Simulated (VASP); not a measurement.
# SiGe2S (P-6m2) in VASP: notebook

The runs below take SiGe2S through single point, with PBE.

All numbers are computed with VASP 6.6.1; they aren't measurements. Logs are shortened: lines on timing, memory, paths and dates and some standing lists are left out, and cuts for length are marked.

## (1) The cell of the first run

Symmetry: P-6m2, No. 187, hexagonal system. Conventional cell: a = 3.172 Å, b = 3.172 Å, c = 8.617 Å, α = 90.00°, β = 90.00°, γ = 120.00°. Within 3.7 Å of Si (site symmetry -6m2) lie 2 Ge at 2.78 Å and 6 Si at 3.17 Å. Ge (site symmetry 3m) has 3 S at 2.38 Å and 1 Si at 2.78 Å and 7 Ge at 3.05 to 3.17 Å within 3.2 Å. S (site symmetry -6m2) has 6 Ge at 2.38 Å and 6 S at 3.17 Å within 3.2 Å.

The cell was generated, and may not be a known phase.

## (2) Single point, PBE

INCAR

```
SYSTEM = SiGe2S
  PREC = Accurate
  ENCUT = 500
  EDIFF = 1E-6
  ISMEAR = 0
  SIGMA = 0.1
  LREAL = .False.
  LASPH = .True.
  NELM = 120
  ALGO = Normal
  ISIF = 2
  LWAVE = .False.
  LCHARG = .True.
  GGA = PE
  LELF = .True.
  LVHAR = .True.
  NBANDS = 27
  GGA_COMPAT = .False.
```

KPOINTS

```
Automatic mesh
0
Gamma
  6 6 2
  0 0 0
```

POSCAR

```
SiGe2S
1.0
    3.1719220100      0.0000000000      0.0000000000
   -1.5859610000      2.7469650400      0.0000000000
    0.0000000000      0.0000000000      8.6169644400
Si Ge S
1 2 1
Direct
    0.3333333300      0.6666666700      0.0000000000
    0.3333333300      0.6666666700      0.6770768200
    0.3333333300      0.6666666700      0.3229231800
    0.6666666700      0.3333333300      0.5000000000
```

Potentials or basis: VASP PAW PBE potentials, release 64 (Si, Ge_d, S).

Started as:

```bash
$ cat potpaw_PBE.64/Si/POTCAR potpaw_PBE.64/Ge_d/POTCAR potpaw_PBE.64/S/POTCAR > POTCAR
$ mpirun -np 1 vasp_std > vasp.out
```

OUTCAR:

```text
SYSTEM = SiGe2S
   PREC = Accurate
   ENCUT = 500
   EDIFF = 1E-6
   ISMEAR = 0
   LREAL = .False.
   LASPH = .True.
   NELM = 120
   ISIF = 2
   GGA = PE

 ion  position               nearest neighbor table
   1  0.333  0.667  0.000-   2 2.78   3 2.78
   2  0.333  0.667  0.677-   4 2.38   4 2.38   4 2.38   1 2.78
   3  0.333  0.667  0.323-   4 2.38   4 2.38   4 2.38   1 2.78
   4  0.667  0.333  0.500-   2 2.38   3 2.38   2 2.38   3 2.38   2 2.38   3 2.38

  LATTYP: Found a hexagonal cell.
 ALAT       =     3.1719220100
 C/A-ratio  =     2.7166381812

  Lattice vectors:

 A1 = (   3.1719220100,   0.0000000000,   0.0000000000)
 A2 = (  -1.5859610000,   2.7469650400,   0.0000000000)
 A3 = (   0.0000000000,   0.0000000000,   8.6169644400)

Analysis of symmetry for initial positions (statically):
=====================================================================
 Subroutine PRICEL returns:
 Original cell was already a primitive cell.

 Routine SETGRP: Setting up the symmetry group for a
 hexagonal supercell.

 Subroutine GETGRP returns: Found 12 space group operations
 (whereof 12 operations were pure point group operations)
 out of a pool of 24 trial point group operations.

The static configuration has the point symmetry D_3h.

Analysis of symmetry for dynamics (positions and initial velocities):
=====================================================================
 Subroutine PRICEL returns:
 Original cell was already a primitive cell.

 Routine SETGRP: Setting up the symmetry group for a
 hexagonal supercell.

 Subroutine GETGRP returns: Found 12 space group operations
 (whereof 12 operations were pure point group operations)
 out of a pool of 24 trial point group operations.

The dynamic configuration has the point symmetry D_3h.

 Subroutine INISYM returns: Found 12 space group operations
 (whereof 12 operations are pure point group operations),
 and found     1 'primitive' translations

----------------------------------------------------------------------------------------

                                     Primitive cell

  volume of cell :      75.0810

  direct lattice vectors                    reciprocal lattice vectors
     3.171922010  0.000000000  0.000000000     0.315266263  0.182019061  0.000000000
    -1.585961000  2.746965040  0.000000000     0.000000000  0.364038124  0.000000000
     0.000000000  0.000000000  8.616964440     0.000000000  0.000000000  0.116050148

  length of vectors
     3.171922010  3.171922008  8.616964440     0.364038124  0.364038124  0.116050148

  position of ions in fractional coordinates (direct lattice)
     0.333333330  0.666666670  0.000000000
     0.333333330  0.666666670  0.677076820
     0.333333330  0.666666670  0.322923180
     0.666666670  0.333333330  0.500000000

  ion indices of the primitive-cell ions
   primitive index   ion index
                 1           1
                 2           2
                 3           3
                 4           4

----------------------------------------------------------------------------------------

 KPOINTS: Automatic mesh

Automatic generation of k-mesh.
 Grid dimensions read from file:
 generate k-points for:    6    6    2

 Generating k-lattice:

  Cartesian coordinates                     Fractional coordinates (reciprocal lattice)
     0.052544377  0.030336510  0.000000000     0.166666667  0.000000000  0.000000000
     0.000000000  0.060673021  0.000000000     0.000000000  0.166666667  0.000000000
     0.000000000  0.000000000  0.058025074     0.000000000  0.000000000  0.500000000

  Length of vectors
     0.060673021  0.060673021  0.058025074

  Shift w.r.t. Gamma in fractional coordinates (k-lattice)
     0.000000000  0.000000000  0.000000000

 Subroutine IBZKPT returns following result:
 ===========================================

 Found     14 irreducible k-points:

 Following reciprocal coordinates:
            Coordinates               Weight
  0.000000  0.000000  0.000000      1.000000
  0.166667  0.000000  0.000000      6.000000
  0.333333  0.000000  0.000000      6.000000
  0.500000  0.000000  0.000000      3.000000
  0.166667  0.166667  0.000000      6.000000
  0.333333  0.166667  0.000000     12.000000
  0.333333  0.333333  0.000000      2.000000
  0.000000  0.000000  0.500000      1.000000
  0.166667  0.000000  0.500000      6.000000
  0.333333  0.000000  0.500000      6.000000
  0.500000  0.000000  0.500000      3.000000
  0.166667  0.166667  0.500000      6.000000
  0.333333  0.166667  0.500000     12.000000
  0.333333  0.333333  0.500000      2.000000
   k-points           NKPTS =     14   k-points in BZ     NKDIM =     14   number of bands    NBANDS=     27
   number of dos      NEDOS =    301   number of ions     NIONS =      4
   total plane-waves  NPLWV =  36864
   dimension x,y,z NGX =    24 NGY =   24 NGZ =   64
   dimension x,y,z NGXF=    48 NGYF=   48 NGZF=  128
   ions per type =               1   2   1
   NGX,Y,Z   is equivalent  to a cutoff of  12.58, 12.58, 12.35 a.u.
   NGXF,Y,Z  is equivalent  to a cutoff of  25.16, 25.16, 24.69 a.u.
 SYSTEM =  SiGe2S
   PREC   = accura    normal or accurate (medium, high low for compatibility)
   ISTART =      0    job   : 0-new  1-cont  2-samecut
   ICHARG =      2    charge: 1-file 2-atom 10-const
   ISPIN  =      1    spin polarized calculation?
   LNONCOLLINEAR =      F non collinear calculations
   LSORBIT =      F    spin-orbit coupling
   LASPH  =      T    aspherical Exc in radial PAW
   ENCUT  =  500.0 eV  36.75 Ry    6.06 a.u.   5.78  5.78 15.71*2*pi/ulx,y,z
   NELM   =    120;   NELMIN=  2; NELMDL= -5     # of ELM steps
   EDIFF  = 0.1E-05   stopping-criterion for ELM
   LREAL  =      F    real-space projection
   EDIFFG = 0.1E-04   stopping-criterion for IOM
   NSW    =      0    number of steps for IOM
   IBRION =     -1    ionic relax: 0-MD 1-quasi-New 2-CG
   NFREE  =      0    steps in history (QN), initial steepest desc. (CG)
   ISIF   =      2    stress and relaxation
   ISYM   =      2    0-nonsym 1-usesym 2-fastsym
   POTIM  = 0.5000    time-step for ionic-motion
   TEBEG  =    0.0;   TEEND  =   0.0 temperature during run
   PSTRESS=    0.0 pullay stress
   NELECT =      38.0000    total number of electrons
   NUPDOWN=      -1.0000    fix difference up-down
   EMIN   =  10.00;   EMAX   =-10.00  energy-range for DOS
   EFERMI =   0.00;   METHOD = LEGACY
   ISMEAR =     0;   SIGMA  =   0.10  broadening in eV -4-tet -1-fermi 0-gaus
   EFERMI_NEDOS =   21; number of points for ismear=-14 and -15
   IALGO  =     38    algorithm
   IMIX   =      4    mixing-type and parameters
     AMIX     =   0.40;   BMIX     =  1.00
     AMIX_MAG =   1.60;   BMIX_MAG =  1.00
  volume/ion in A,a.u.               =      18.77       126.67
  Fermi-wavevector in a.u.,A,eV,Ry     =   1.304646  2.465424 23.158496  1.702101
  Thomas-Fermi vector in A             =   2.435568
   LORBIT       =      0    0 simple, 1 ext, 2 COOP (PROOUT), +10 PAW based schemes
   GGA     = PE    functional components
   LHFCALC =     F    Hartree Fock is set to
   AEXX    =    0.0000 exact exchange contribution
   IVDW    =     0    specifies the selected vdW correction
   LEPSILON=     F    determine dielectric tensor
   LRPA    =     F    only Hartree local field effects (RPA)
 non-spin polarized calculation
 Gauss-broadening in eV      SIGMA  =   0.10
  energy-cutoff  :      500.00
  volume of cell :       75.08
 maximum number of plane-waves:      1916
 NGX is ok and might be reduce to    24
   NGX = 11   NGY = 11   NGZ = 31

 number of electron      38.0000038 magnetization

 Free energy of the ion-electron system (eV)
  ---------------------------------------------------
  ext. energy  EPLUGINS =         0.00000000
  ---------------------------------------------------
  free energy    TOTEN  =       -15.75228329 eV

  energy without entropy =      -15.74712430  energy(sigma->0) =      -15.74970379

 E-fermi :   7.1145     XC(G=0): -10.5884

 val. band max:        7.0889999920   @ k =   0.1667   0.1667   0.5000
 cond. band min:       7.2512463381   @ k =   0.1667   0.1667   0.0000
 fundamental gap:      0.1622463461
 Fermi energy:         7.1145122050

 k-point     1 :       0.0000    0.0000    0.0000
  band No.  band energies     occupation
      1     -18.1041      2.00000
      2     -18.0803      2.00000
      3     -18.0803      2.00000
      4     -18.0725      2.00000
      5     -18.0725      2.00000
      6     -18.0560      2.00000
[... 19 lines left out ...]
     26      12.9052      0.00000
     27      14.4347      0.00000

 k-point     2 :       0.1667    0.0000    0.0000
  band No.  band energies     occupation
      1     -18.0990      2.00000
      2     -18.0894      2.00000
      3     -18.0779      2.00000
      4     -18.0723      2.00000
      5     -18.0605      2.00000
      6     -18.0598      2.00000
[... 19 lines left out ...]
     26      13.3158      0.00000
     27      13.8018      0.00000

 k-point     3 :       0.3333    0.0000    0.0000
  band No.  band energies     occupation
      1     -18.1200      2.00000
      2     -18.0906      2.00000
      3     -18.0883      2.00000
      4     -18.0698      2.00000
      5     -18.0620      2.00000
      6     -18.0577      2.00000
[... 19 lines left out ...]
     26      13.3369      0.00000
     27      13.3915      0.00000

 k-point     4 :       0.5000    0.0000    0.0000
  band No.  band energies     occupation
      1     -18.1336      2.00000
      2     -18.0975      2.00000
      3     -18.0907      2.00000
      4     -18.0712      2.00000
      5     -18.0640      2.00000
      6     -18.0566      2.00000
[... 19 lines left out ...]
     26      13.1435      0.00000
     27      13.3399      0.00000
[... 216 lines left out ...]
      4     -18.0724      2.00000
      5     -18.0629      2.00000
      6     -18.0549      2.00000
[... 19 lines left out ...]
     26      12.8122      0.00000
     27      13.6751      0.00000

 k-point    13 :       0.3333    0.1667    0.5000
  band No.  band energies     occupation
      1     -18.1253      2.00000
      2     -18.0854      2.00000
      3     -18.0822      2.00000
      4     -18.0773      2.00000
      5     -18.0573      2.00000
      6     -18.0570      2.00000
[... 19 lines left out ...]
     26      12.0532      0.00000
     27      13.9253      0.00000

 k-point    14 :       0.3333    0.3333    0.5000
  band No.  band energies     occupation
      1     -18.1229      2.00000
      2     -18.0871      2.00000
      3     -18.0759      2.00000
      4     -18.0707      2.00000
      5     -18.0604      2.00000
      6     -18.0423      2.00000
[... 19 lines left out ...]
     26      13.7346      0.00000
     27      14.2538      0.00000

------------------------ aborting loop because EDIFF is reached ----------------------------------------

  FORCE on cell =-STRESS in cart. coord.  units (eV):
  Direction    XX          YY          ZZ          XY          YZ          ZX
  --------------------------------------------------------------------------------------
  -------------------------------------------------------------------------------------
  Total        3.5552759      3.5552759      7.9690453      0.0000000     -0.0000000     -0.0000000
  in kB       75.8671828     75.8671829    170.0540361      0.0000001     -0.0000000     -0.0000000
  external PRESSURE =     107.2628006 kB  Pullay stress =       0.0000000 kB

 VOLUME and BASIS-vectors are now :
 -----------------------------------------------------------------------------
  energy-cutoff  :      500.00
  volume of cell :       75.08
      direct lattice vectors                 reciprocal lattice vectors
     3.171922010  0.000000000  0.000000000     0.315266263  0.182019061  0.000000000
    -1.585961000  2.746965040  0.000000000     0.000000000  0.364038124  0.000000000
     0.000000000  0.000000000  8.616964440     0.000000000  0.000000000  0.116050148

 POSITION                                       TOTAL-FORCE (eV/Angst)
 -----------------------------------------------------------------------------------
     -0.00000      1.83131      0.00000        -0.000000     -0.000000      0.000000
     -0.00000      1.83131      5.83435         0.000000     -0.000000      3.898544
     -0.00000      1.83131      2.78262         0.000000      0.000000     -3.898544
      1.58596      0.91566      4.30848        -0.000000     -0.000000      0.000000
 -----------------------------------------------------------------------------------
    total drift:                                0.000012     -0.000007      0.000000

  FREE ENERGIE OF THE ION-ELECTRON SYSTEM (eV)
  ---------------------------------------------------
  free  energy   TOTEN  =       -15.7522832935 eV

  energy  without entropy=      -15.7471242950  energy(sigma->0) =      -15.74970379
```

Wall time 26 s (1 thread of Intel Xeon (Emerald Rapids), shared host); peak memory 0.19 GiB.

What came out:

- Free energy: -15.7523 eV
- Pressure: 10.7 GPa
- Largest force: 3.899 eV/Å
- Band gap on the k mesh: zero (bands 19 and 20 overlap by 3.81 eV)

Forces on the atoms (eV/Å):
```
Si   0.000  0.000  0.000
Ge   0.000  0.000  3.899
Ge   0.000  0.000 -3.899
S    0.000  0.000  0.000
```

Caveat: the k points lie up to 0.38 Å⁻¹ apart, too coarse for converged energies and pressures of a metal; forces of over 1 eV/Å act on the atoms, so gaps and moduli don't describe the material at rest.

## (3) Single point, PBE

This run uses another cell than the first one, of 19.22 Å³/atom.

INCAR

```
SYSTEM = SiGe2S
PREC = Accurate
ENCUT = 500
EDIFF = 1E-6
ISMEAR = 0
SIGMA = 0.1
LREAL = .FALSE.
LASPH = .TRUE.
NELM = 120
ALGO = Normal
ISIF = 2
LWAVE = .FALSE.
LCHARG = .TRUE.
GGA = PE
LELF = .TRUE.
LVHAR = .TRUE.
NBANDS = 27
GGA_COMPAT = .FALSE.
```

KPOINTS

```
regular mesh
0
G
  18 18 6
  0 0 0
```

POSCAR

```
SiGe2S
1.0
    3.1727925654      0.0000000000      0.0000000000
   -1.5863962827      2.7477189626      0.0000000000
    0.0000000000      0.0000000000      8.8190347349
Si Ge S
1 2 1
Direct
    0.3333333333      0.6666666667      0.0000000000
    0.3333333333      0.6666666667      0.7071871290
    0.3333333333      0.6666666667      0.2928128710
    0.6666666667      0.3333333333      0.5000000000
```

Potentials or basis: VASP PAW PBE potentials, release 64 (Si, Ge_d, S).

Started as:

```bash
$ cat potpaw_PBE.64/Si/POTCAR potpaw_PBE.64/Ge_d/POTCAR potpaw_PBE.64/S/POTCAR > POTCAR
$ mpirun -np 1 vasp_std > vasp.out
```

It took 2.3 min on 1 thread of Intel Xeon (Emerald Rapids), shared host; peak memory 0.37 GiB.

It converged, with:

| Quantity | Value |
| --- | --- |
| Free energy | -16.6321 eV |
| Pressure | 0.0 GPa |
| Largest force | 0.009 eV/Å |
| Band gap on the k mesh | zero (bands 19 and 20 overlap by 6.61 eV) |

Forces on the atoms (eV/Å):
```
Si   0.000  0.000  0.000
Ge   0.000  0.000  0.009
Ge   0.000  0.000 -0.009
S    0.000  0.000  0.000
```

Levels at points of the mesh, in eV from the Fermi level:
| k point | band 17 | band 18 | band 19 | band 20 | band 21 | band 22 |
| --- | --- | --- | --- | --- | --- | --- |
| (0.00, 0.00, 0.00) | -0.55 | 1.92 | 2.57 | 4.94 | 4.94 | 5.77 |
| (0.50, 0.00, 0.00) | -2.34 | -2.32 | -1.63 | -0.55 | 0.92 | 2.82 |
| (0.00, 0.00, 0.50) | -0.55 | -0.55 | 4.96 | 4.96 | 5.03 | 5.56 |
| (0.50, 0.00, 0.50) | -3.10 | -2.32 | -2.17 | 1.22 | 1.44 | 2.21 |

The gap in the log of VASP goes by the Fermi energy; the results here count the filled bands.